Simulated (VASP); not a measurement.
TaN:

```
CELL_PARAMETERS angstrom
2.73231 0.00000 0.00000
0.00000 2.73231 0.00000
0.00000 0.00000 2.73231
ATOMIC_POSITIONS crystal
Ta 0.00000 0.00000 0.00000
N 0.50000 0.50000 0.50000
```

Base run:

* Program: VASP 6.6.1
* Functional: LDA
* Potentials or basis: VASP PAW LDA potentials, release 64 (Ta_pv, N)
* Cutoff: 600 eV
* k mesh: 7 × 7 × 7
* Occupations: gaussian, width 0.05 eV
* Spin: collinear spin
* Starting moments: [0.5, 0.0] μB
* Fixed moment: 0.5 μB
* Hubbard terms: Ta d U = 3.0 eV

Its results: pressure 4.1 GPa; site moments Ta +0.38; N +0.03 μB.

Problem. The run is repeated on the same cell with these changes: fixed moment from 0.5 μB to 2 μB; moments at the start from [0.5, 0.0] to [1.23, 0.1]. What comes out?

Solution. Pressure 28.8 GPa; site moments Ta +1.55; N +0.06 μB.

Caveats: the cell stands under pressure; the total moment is fixed, so each spin has its own Fermi level and the state may be an excited one.

Time and hardware: of two timed runs behind this (LDA+U single point; inputs of 2 atoms), the shorter needed 12 s of wall time and the longer 13 s, on one MPI rank of Intel Xeon 8481C. Launch command: `mpirun -np 1 vasp_std > vasp.out`. The hosts were shared with other jobs, which can slow a run.
